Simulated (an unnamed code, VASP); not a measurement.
# One calculation of HfC47, two programs

```xyz
48
Lattice="3.7050 -2.1391 -6.7900 3.7050 -2.1391 6.7900 -7.4100 -4.2782 0.0000" Properties=species:S:1:pos:R:3 pbc="T T T"
Hf    0.0059   -0.5376   -1.2854
C     3.7414   -2.3003    0.1543
C    -1.2030   -6.5533   -0.0064
C    -4.8679   -4.4341    0.1770
C    -2.4377   -4.4394    0.1957
C     1.2454   -6.5542   -0.0032
C    -3.7003   -2.3005    0.1851
C     0.0206   -4.4178    0.1138
C     2.4792   -4.4397    0.1904
C    -1.2490   -2.3059    0.2293
C     1.2906   -2.3056    0.2056
C     4.9101   -4.4337    0.1941
C     3.6845   -1.9644   -3.4005
C     3.6825   -1.9560    3.2005
C    -1.2490   -6.2390    3.3489
C    -1.2589   -6.2352   -3.4283
C    -2.4880   -4.0966    3.3741
C    -2.4891   -4.1038   -3.3853
C    -0.0200   -4.1072   -3.4026
C    -0.0210   -4.1045    3.4135
C     2.4430   -4.1079    3.3200
C     2.4482   -4.1027   -3.3702
C     1.2067   -1.9600    3.3582
C     1.2202   -1.9686   -3.4752
C     1.3721   -0.9046    0.1418
C     4.9580   -3.0016    0.0874
C     0.0212   -7.2078   -0.2685
C    -3.6525   -5.1509    0.1911
C    -1.2062   -5.1384    0.1226
C    -1.2113   -5.1407   -6.6932
C    -2.4675   -3.0283    0.2273
C     1.2479   -5.1391    0.1234
C     3.6940   -5.1510    0.2072
C     0.0204   -3.0002    0.1653
C     2.5089   -3.0278    0.1982
C     2.3759   -3.0435   -6.6175
C     2.4564   -1.2526   -3.4392
C     2.4414   -1.2442    3.3076
C    -2.4840   -5.5228    3.3079
C    -2.4893   -5.5290   -3.3925
C    -0.0204   -5.5253   -3.4122
C    -0.0195   -5.5285    3.4001
C    -1.2578   -3.3962   -3.4093
C    -1.2570   -3.3902    3.4205
C     1.2078   -3.3919    3.3684
C     1.2174   -3.3954   -3.4030
C     3.6832   -3.3882   -3.3880
C     3.6832   -3.3981    3.1962
```

Alike in both runs: task single point; functional PBE; k mesh 2 × 2 × 2; occupations gaussian, width 0.05 eV; collinear spin.

|  | VASP | unnamed code |
| --- | --- | --- |
| version | VASP 6.6.1 | unnamed code |
| potentials or method | VASP PAW PBE potentials, release 64 (Hf_pv, C) | scalar-relativistic, plane waves, PAW |
| plane-wave cutoff (eV) | 520 | 420 |
| valence electrons in the cell | 198 | 214 |

```tsv
	VASP	unnamed code	unnamed code less VASP
gap on the k mesh at the Fermi level (eV)	0.26	0.26	+0.001
rms of the force components (eV/Å)	0.017	0.013	-0.0037
```

Atom by atom the forces differ by 0.009 eV/Å (rms over components). VASP's potentials hold 198 valence electrons a cell and the unnamed code's 214, so a difference there can come from the potentials and not from the codes.

The k mesh is coarse, so the values compare programs but aren't converged. Spin-orbit coupling is off throughout.

Cost of the runs:

- unnamed code: 153 s of wall time on 4 threads of an Arm Neoverse N1, started by `dft run input.yaml --threads 4 --pin off --max-ram 10240MiB --backend cpu --events-out ev --progress --plain --runs-dir out`.

Each run was timed once on a shared host, so it is rough. A time includes anything else that the run computed. The unnamed code was a development build. These times show the scale of the cost.
